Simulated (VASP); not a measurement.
Here is a VASP 6.6.1 calculation.

File POSCAR:

```
C
1.0
    7.1076060000      0.0000000000      0.0000000000
    0.0000000000      7.1076060000      0.0000000000
    0.0000000000      0.0000000000      7.1076060000
C
62
Direct
    0.9997040000      0.9991420000      0.9994100000
    0.0001870000      0.9996110000      0.5003760000
    0.0001830000      0.5001020000      0.9998770000
    0.9996310000      0.4999110000      0.5001830000
    0.5006730000      0.9996090000      0.9998750000
    0.5004780000      0.9990770000      0.5001810000
    0.5004820000      0.4999090000      0.9993430000
    0.1254340000      0.1248670000      0.1251340000
    0.1249690000      0.1243980000      0.6241710000
    0.1249660000      0.6239000000      0.1246630000
    0.1254950000      0.6240980000      0.6243680000
    0.6244710000      0.1243880000      0.1246600000
    0.6246660000      0.1249380000      0.6243620000
    0.6246670000      0.6240910000      0.1252110000
    0.2507870000      0.2502270000      0.0002730000
    0.2519390000      0.2513820000      0.5020120000
    0.2494580000      0.7492950000      0.0004380000
    0.2528110000      0.7472340000      0.4990240000
    0.7498570000      0.2488810000      0.0004430000
    0.7478050000      0.2522400000      0.4990110000
    0.7486380000      0.7480660000      0.9989050000
    0.7560940000      0.7555510000      0.4919400000
    0.3765070000      0.3759360000      0.1256530000
    0.3690310000      0.3684890000      0.6325960000
    0.3752760000      0.8751150000      0.1241020000
    0.3773470000      0.8717580000      0.6255230000
    0.8756890000      0.3747090000      0.1240990000
    0.8723180000      0.3767830000      0.6255270000
    0.8743480000      0.8737820000      0.1242750000
    0.8731900000      0.8726350000      0.6225290000
    0.2507870000      0.0000050000      0.2504980000
    0.2494630000      0.0001740000      0.7495640000
    0.2519400000      0.5017490000      0.2516540000
    0.2528170000      0.4987600000      0.7474960000
    0.7498570000      0.0001730000      0.2491530000
    0.7486400000      0.9986390000      0.7483370000
    0.7477990000      0.4987390000      0.2525250000
    0.7560890000      0.4916680000      0.7558330000
    0.3765060000      0.1253790000      0.3762050000
    0.3752770000      0.1238390000      0.8753780000
    0.3689970000      0.6323310000      0.3687380000
    0.3773530000      0.6252540000      0.8720270000
    0.8756900000      0.1238260000      0.3749850000
    0.8743480000      0.1240080000      0.8740510000
    0.8723070000      0.6252550000      0.3770580000
    0.8731900000      0.6222590000      0.8729050000
    0.0005660000      0.2502210000      0.2504930000
    0.0007450000      0.2488920000      0.7495670000
    0.0007380000      0.7492970000      0.2491590000
    0.9991890000      0.7480720000      0.7483410000
    0.5023190000      0.2513690000      0.2516490000
    0.4993260000      0.2522680000      0.7474880000
    0.4993140000      0.7472210000      0.2525290000
    0.4922520000      0.7555360000      0.7557980000
    0.1259300000      0.3759420000      0.3762100000
    0.1244030000      0.3747150000      0.8753860000
    0.1244010000      0.8751220000      0.3749880000
    0.1245680000      0.8737860000      0.8740520000
    0.6329320000      0.3684310000      0.3687190000
    0.6258190000      0.3767750000      0.8720360000
    0.6258220000      0.8717660000      0.3770460000
    0.6228340000      0.8726350000      0.8729050000
```

Contents of INCAR.step1:

```
SYSTEM = C
ALGO = Normal
EDIFF = 1E-5
ENCUT = 520
GGA = PE
GGA_COMPAT = .False.
ISIF = 2
ISMEAR = -1
LASPH = .True.
LCHARG = .False.
LREAL = Auto
LWAVE = .True.
NBANDS = 161
NELECT = 250.0
NELM = 120
PREC = Accurate
SIGMA = 0.05
```

INCAR.step2

```
SYSTEM = C
ALGO = Normal
EDIFF = 1E-6
ENCUT = 520
GGA = PE
GGA_COMPAT = .False.
HFSCREEN = 0.2079
ISIF = 2
ISMEAR = -1
ISTART = 1
LASPH = .True.
LCHARG = .False.
LHFCALC = .True.
LREAL = Auto
LWAVE = .False.
NBANDS = 161
NELECT = 250.0
NELM = 120
PREC = Accurate
PRECFOCK = Fast
SIGMA = 0.05
```

File KPOINTS:

```
k-points
0
Gamma
  1 1 1
  0 0 0
```

Potentials or basis: VASP PAW PBE potentials, release 64 (C).

Launch:

```sh
$ cat potpaw_PBE.64/C/POTCAR > POTCAR
$ cp INCAR.step1 INCAR
$ mpirun -np 1 vasp_gam > vasp.out
$ cp INCAR.step2 INCAR
$ mpirun -np 1 vasp_gam > vasp.out
```

(1) What does it give for the largest force?

Results:

(1) 0.729 eV/Å.

Caveat: the k points lie up to 0.88 Å⁻¹ apart, too coarse for converged energies, forces and pressures; the cell carries a net charge on a neutralising background, which shifts energy and pressure; the PAW data sets were made with another functional, which shifts forces and pressure a little.

Run time: the HSE06 single point behind this (62 atoms in its input) took 14 min on one MPI rank of Intel Xeon 8259CL. The host was shared with other jobs.
